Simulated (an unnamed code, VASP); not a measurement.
**Two plane-wave programs on WSe2**

The input POSCAR:

```
WSe2
1.0
    3.2900000000      0.0000000000      0.0000000000
   -1.6450000000      2.8492235785      0.0000000000
    0.0000000000      0.0000000000     12.9700000000
W Se
2 4
Direct
    0.3333333333      0.6666666667      0.2500000000
    0.6666666667      0.3333333333      0.7500000000
    0.3333333333      0.6666666667      0.6210000000
    0.6666666667      0.3333333333      0.1210000000
    0.3333333333      0.6666666667      0.8790000000
    0.6666666667      0.3333333333      0.3790000000
```

INCAR.step1

```
PREC = Accurate
ENCUT = 600
ISMEAR = 0
SIGMA = 0.02
LREAL = F
LASPH = T
NELM = 60
GGA = PE
ALGO = Normal
EDIFF = 1E-4
LWAVE = T
LCHARG = F
```

File INCAR.step2:

```
PREC = Accurate
ENCUT = 600
EDIFF = 1E-6
ISMEAR = 0
SIGMA = 0.02
LREAL = F
LASPH = T
NELM = 60
ALGO = Normal
ISIF = 3
LWAVE = F
LCHARG = F
METAGGA = R2SCAN
LMIXTAU = T
IBRION = 2
NSW = 100
EDIFFG = -0.005
ISTART = 1
```

File KPOINTS:

```
regular mesh
0
Gamma
  9 9 2
```

Input for the unnamed code:

```yaml
crystal:
  lattice:
    - [3.29, 0.0, 0.0]
    - [-1.645, 2.8492235785, 0.0]
    - [0.0, 0.0, 12.97]
  atoms:
    - { symbol: W, position: [0.3333333333, 0.6666666667, 0.25] }
    - { symbol: W, position: [0.6666666667, 0.3333333333, 0.75] }
    - { symbol: Se, position: [0.3333333333, 0.6666666667, 0.621] }
    - { symbol: Se, position: [0.6666666667, 0.3333333333, 0.121] }
    - { symbol: Se, position: [0.3333333333, 0.6666666667, 0.879] }
    - { symbol: Se, position: [0.6666666667, 0.3333333333, 0.379] }
basis:
  ecutwfc: 500
kpoints:
  mp_grid: { grid: [9, 9, 2] }
hamiltonian:
  xc: r2scan
scf:
  occupations: { method: gaussian, width: 0.02 }
output:
  forces: true
  stress: true
  eigenvalues: true
relax:
  adjacent_minimum: "off"
  f_tol: 0.005
  max_steps: 80
  cell: { stress_tol: 0.05 }
```

Alike in both runs: task relaxation of cell and atoms; functional r2SCAN; k mesh 9 × 9 × 2; occupations gaussian, width 0.02 eV; no spin polarisation.

|  | VASP | unnamed code |
| --- | --- | --- |
| version | VASP 6.6.1 | unnamed code |
| potentials or method | VASP PAW PBE potentials, release 64 (W_sv, Se) | scalar-relativistic, plane waves, PAW |
| plane-wave cutoff (eV) | 600 | 500 |
| valence electrons in the cell | 52 | 92 |

The unnamed code gave:

* gap on the k mesh at the Fermi level, each at its own relaxed structure (eV): 1.42
* relaxed volume (Å³/atom): 21.75
* relaxed length of the cell vector where the two differ most in proportion (Å): 3.315

Question: Estimate VASP's values.

Answer: gap on the k mesh at the Fermi level, each at its own relaxed structure (eV): 1.41; relaxed volume (Å³/atom): 21.77; relaxed length of the cell vector where the two differ most in proportion (Å): 3.318.

VASP's potentials were made for PBE, not for r2SCAN. VASP's potentials hold 52 valence electrons a cell and the unnamed code's 92, so a difference there can come from the potentials and not from the codes.

Spin-orbit coupling is off throughout.

Time and hardware:

|  | unnamed code | VASP |
| --- | --- | --- |
| wall time | 19 s | not given |
| run on | 4 threads | 1 core |
| processor | Intel Xeon 6975P-C (Granite Rapids) | Intel Xeon 6975P-C (Granite Rapids) |
| launch command | `dft run input.yaml --threads 4 --pin off --max-ram 10240MiB --backend cpu --events-out ev --progress --plain --runs-dir out` | `mpirun -np 1 vasp_std > vasp.out` |

Each time is that of a single run on a host shared with other jobs, which can slow it. The unnamed code's time covers its whole relaxation, of 7 steps. The unnamed code was a development build.
